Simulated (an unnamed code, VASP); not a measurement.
# Ge2Sb2Te5 in VASP and in the unnamed code

```xyz
9
Lattice="4.1349 0.0000 0.0000 -2.0675 3.5810 0.0000 0.0000 0.0000 17.3354" Properties=species:S:1:pos:R:3 pbc="T T T"
Ge    0.0000    2.3873    7.8258
Ge    2.0675    1.1937    9.5096
Sb    0.0000    2.3873    1.9927
Sb    2.0675    1.1937   15.3428
Te    0.0000    0.0000    0.0000
Te    0.0000    2.3873   13.5843
Te    2.0675    1.1937    3.7511
Te    0.0000    0.0000    6.3999
Te    0.0000    0.0000   10.9355
```

Alike in both runs: task single point; functional LDA; k mesh 10 × 10 × 2; occupations gaussian, width 0.05 eV; no spin polarisation.

|  | VASP | unnamed code |
| --- | --- | --- |
| version | VASP 6.6.1 | unnamed code |
| potentials or method | VASP PAW LDA potentials, release 64 (Ge_d, Sb, Te) | scalar-relativistic, plane waves, PAW |
| plane-wave cutoff (eV) | 500 | 420 |
| valence electrons in the cell | 68 | 138 |

```tsv
	VASP	unnamed code	unnamed code less VASP
rms of the force components (eV/Å)	0.033	0.049	+0.0163
```

LDA's correlation is that of Perdew and Zunger in VASP and of Perdew and Wang (1992) in the unnamed code. Atom by atom the forces differ by 0.021 eV/Å (rms over components). VASP's potentials hold 68 valence electrons a cell and the unnamed code's 138, so a difference there can come from the potentials and not from the codes.

Spin-orbit coupling is off throughout.

How long it took:

|  | VASP | unnamed code |
| --- | --- | --- |
| wall time | not given | 4.5 s |
| run on | 1 core | 5 threads |
| processor | virtual AMD Turin | Intel Xeon at 2.3 GHz |
| launch command | `mpirun -np 1 vasp_std > vasp.out` | `dft run input.yaml --threads 5 --pin off --max-ram 8192MiB --backend cpu --events-out ev --progress --plain --runs-dir out` |

Each run was timed once on a shared host, so it is rough. A time includes anything else that the run computed. The unnamed code was a development build.
